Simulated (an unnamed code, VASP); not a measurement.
# One calculation of La, two programs

```
La
1.0
     4.60492    0.00000    0.00000
     0.00000    0.00000   -6.64603
    -2.30246    6.72579    0.00000
La
4
Cartesian
  2.3025 3.0268 -4.9845
  0.0000 3.6990 -1.6615
  0.0000 6.0333 -4.9845
  2.3025 0.6925 -1.6615
```

Alike in both runs: task single point; functional PBE; k mesh 8 × 6 × 8; occupations gaussian, width 0.1 eV; no spin polarisation.

|  | VASP | unnamed code |
| --- | --- | --- |
| version | VASP 6.6.1 | unnamed code |
| potentials or method | VASP PAW PBE potentials, release 64 (La) | scalar-relativistic, plane waves, PAW |
| plane-wave cutoff (eV) | 400 | 420 |
| valence electrons in the cell | 44 | 44 |

```csv
,VASP,unnamed code,unnamed code less VASP
gap on the k mesh at the Fermi level (eV),none,none,-
rms of the force components (eV/Å),0.080,0.079,-0.0004
```

Atom by atom the forces differ by 0.002 eV/Å (rms over components). A gap of «none» marks a metal or a gap that the smearing closes.

Spin-orbit coupling is off throughout.

How long it took:

- unnamed code: 38 s of wall time on 2 threads of an Intel Xeon at 2.7 GHz, started by `dft run input.yaml --threads 2 --pin off --max-ram 4096MiB --backend cpu --events-out ev --progress --plain --runs-dir out`.

Each run was timed once on a shared host, so it is rough. A time includes anything else that the run computed. The unnamed code was a development build.
